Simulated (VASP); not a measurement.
A run of VASP 6.6.1:

File INCAR:

```
ALGO = Normal
EDIFF = 1E-6
ENCUT = 500
GGA = PE
GGA_COMPAT = F
ISIF = 2
ISMEAR = 0
ISPIN = 2
LASPH = T
LCHARG = F
LMAXMIX = 4
LORBIT = 11
LREAL = F
LWAVE = F
MAGMOM = 4 0 0 0 0 0 0
NBANDS = 28
NELM = 200
PREC = Accurate
SIGMA = 0.2
```

KPOINTS

```
k-points
0
Gamma
  4 4 4
```

File POSCAR:

```
MnB6
1.0
    4.1031871374      0.0000000000      0.0000000000
    0.0000000000      4.1031871374      0.0000000000
    0.0000000000      0.0000000000      4.1031871374
Mn B
1 6
Direct
    0.0000000000      0.0000000000      0.0000000000
    0.8007488250      0.5000000000      0.5000000000
    0.1992511750      0.5000000000      0.5000000000
    0.5000000000      0.5000000000      0.8007488250
    0.5000000000      0.5000000000      0.1992511750
    0.5000000000      0.1992511750      0.5000000000
    0.5000000000      0.8007488250      0.5000000000
```

Potentials or basis: VASP PAW PBE potentials, release 64 (Mn_pv, B).

The run is started by

```console
$ cat potpaw_PBE.64/Mn_pv/POTCAR potpaw_PBE.64/B/POTCAR > POTCAR
$ mpirun -np 1 vasp_std > vasp.out
```

Hardware: 1 thread of Intel Xeon 8481C, on a shared host.

Problem. How long does it take, and how much memory?

Solution. Run time: 48 s on 1 thread of Intel Xeon 8481C (shared host), peak memory 0.19 GiB. Counts: scf iterations 19, k points 10.
